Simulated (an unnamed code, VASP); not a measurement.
# One calculation of TaN, two programs

INCAR

```
ALGO = Normal
EDIFF = 1E-6
ENCUT = 600
GGA = CA
GGA_COMPAT = F
ISIF = 2
ISMEAR = 0
LASPH = T
LCHARG = F
LREAL = F
LWAVE = F
NBANDS = 16
NELM = 120
PREC = Accurate
SIGMA = 0.15
```

The input KPOINTS:

```
k-points
0
Gamma
  18 18 18
```

POSCAR

```
TaN
1.0
    0.0000000000      2.1918784864      2.1918784864
    2.1918784864      0.0000000000      2.1918784864
    2.1918784864      2.1918784864      0.0000000000
Ta N
1 1
Direct
    0.5000000000      0.5000000000      0.5000000000
    0.0000000000      0.0000000000      0.0000000000
```

Input for the unnamed code:

```yaml
crystal:
  lattice:
    - [0.0, 2.1918784864, 2.1918784864]
    - [2.1918784864, 0.0, 2.1918784864]
    - [2.1918784864, 2.1918784864, 0.0]
  atoms:
    - { symbol: Ta, position: [0.5, 0.5, 0.5] }
    - { symbol: "N", position: [0.0, 0.0, 0.0] }
basis:
  ecutwfc: 520.0
kpoints:
  mp_grid: { grid: [18, 18, 18] }
hamiltonian:
  xc: lda
  pseudopotentials: { kind: paw, paw: { folder: soft_1 } }
scf:
  occupations: { method: gaussian, width: 0.15 }
output:
  forces: true
  stress: true
  eigenvalues: true
  write_density: true
  write_potential: true
  elf: true
  volumetric_format: npy
```

Change from the starting cell: mode 4 frozen in at +0.000 Å, equal normal strain along x, y and z +0.0083.

Alike in both runs: task single point; functional LDA; k mesh 18 × 18 × 18; occupations gaussian, width 0.15 eV; no spin polarisation.

|  | VASP | unnamed code |
| --- | --- | --- |
| version | VASP 6.6.1 | unnamed code |
| potentials or method | VASP PAW LDA potentials, release 64 (Ta_sv_GW, N), cutoff 600 eV | scalar-relativistic, plane waves, PAW |
| valence electrons in the cell | 18 | 18 |

```tsv
	VASP	unnamed code	unnamed code less VASP
gap on the k mesh at the Fermi level (eV)	none	none	-
pressure (GPa)	-7.6	-8.9	-1.28
```

LDA's correlation is that of Perdew and Zunger in VASP and of Perdew and Wang (1992) in the unnamed code. A gap of «none» marks a metal or a gap that the smearing closes.

Neither program's run includes spin-orbit coupling.

How long it took:

|  | unnamed code | VASP |
| --- | --- | --- |
| wall time | 6.3 s | not given |
| run on | 1 thread | 1 core |
| processor | AMD EPYC 7R43 (Zen 3) | Intel Xeon Platinum 8488C (Sapphire Rapids) |
| launch command | `dft run input.yaml --threads 1 --pin off --max-ram 2048MiB --backend cpu --events-out ev --progress --plain --runs-dir out` | `mpirun -np 1 vasp_std > vasp.out` |

Each time is that of a single run on a host shared with other jobs, which can slow it. A run may also have computed things that aren't shown. The unnamed code was a development build. These times show the scale of the cost.
